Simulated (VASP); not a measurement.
**MgCdTe2: single point with PBEsol**

MgCdTe2:

```
Cd Te Mg
1.0
     3.24464   -3.24464    0.00000
     0.00000    0.00000    6.48928
    -3.22256   -3.22256    0.00000
Cd Te Mg
1 2 1
Direct
  0.00000 0.00000 0.00000
  0.00000 0.25000 0.50343
  0.50000 0.75000 0.00000
  0.50000 0.50000 0.50343
```

- Program: VASP 6.6.1
- Task: single point
- Functional: PBEsol
- Potentials or basis: VASP PAW PBE potentials, release 64 (Cd, Te, Mg)
- Cutoff: 520 eV
- k mesh: 6 × 4 × 6
- Occupations: fermi-dirac, width 0.05 eV
- Spin: no spin polarisation
- Dipole correction: no
- Further INCAR settings: ALGO = Normal; EDIFF = 1e-06; NBANDS = 21

The pressure is 0.0 GPa, the largest force is 0.225 eV/Å and the band gap on the k mesh is 1.39 eV.

Forces on the atoms (eV/Å):
```
Cd  -0.048 -0.048 -0.045
Te   0.059  0.059  0.209
Te  -0.053 -0.053 -0.130
Mg   0.042  0.042 -0.034
```

Stress tensor (GPa, compression positive):
```
 0.00  0.24  0.02
 0.24  0.00  0.02
 0.02  0.02 -0.12
```

Levels at points of the mesh, in eV from the valence-band top:
```csv
k point,band 10,band 11,band 12,band 13,band 14,band 15,band 16,band 17
"(0.00, 0.00, 0.00)",-1.53,-0.05,-0.02,0.00,1.39,2.63,3.10,4.92
"(0.50, 0.00, 0.00)",-1.99,-1.81,-0.70,-0.56,3.41,3.95,5.33,5.44
"(0.00, 0.50, 0.00)",-1.12,-1.08,-0.72,-0.68,3.15,3.48,3.60,3.78
"(0.50, 0.50, 0.00)",-0.71,-0.69,-0.54,-0.50,2.00,2.87,5.10,5.12
"(0.00, 0.00, 0.50)",-1.98,-1.80,-0.73,-0.59,3.36,3.91,5.31,5.43
"(0.50, 0.00, 0.50)",-1.58,-1.57,-1.57,-1.55,2.50,2.58,2.58,3.49
"(0.00, 0.50, 0.50)",-0.72,-0.71,-0.55,-0.53,1.97,2.85,5.06,5.12
"(0.50, 0.50, 0.50)",-2.27,-2.02,-1.87,-1.87,4.47,4.47,4.57,5.20
```

Wall time 2.3 min on 1 thread of Intel(R) Xeon(R) Platinum 8175M CPU @ 2.50GHz (Skylake/Cascade Lake) (shared host), peak memory 0.35 GiB.

Caveat: the PAW data sets were made with another functional, which shifts forces and pressure a little; spin-orbit coupling is left out, which moves the levels of the heavy elements.
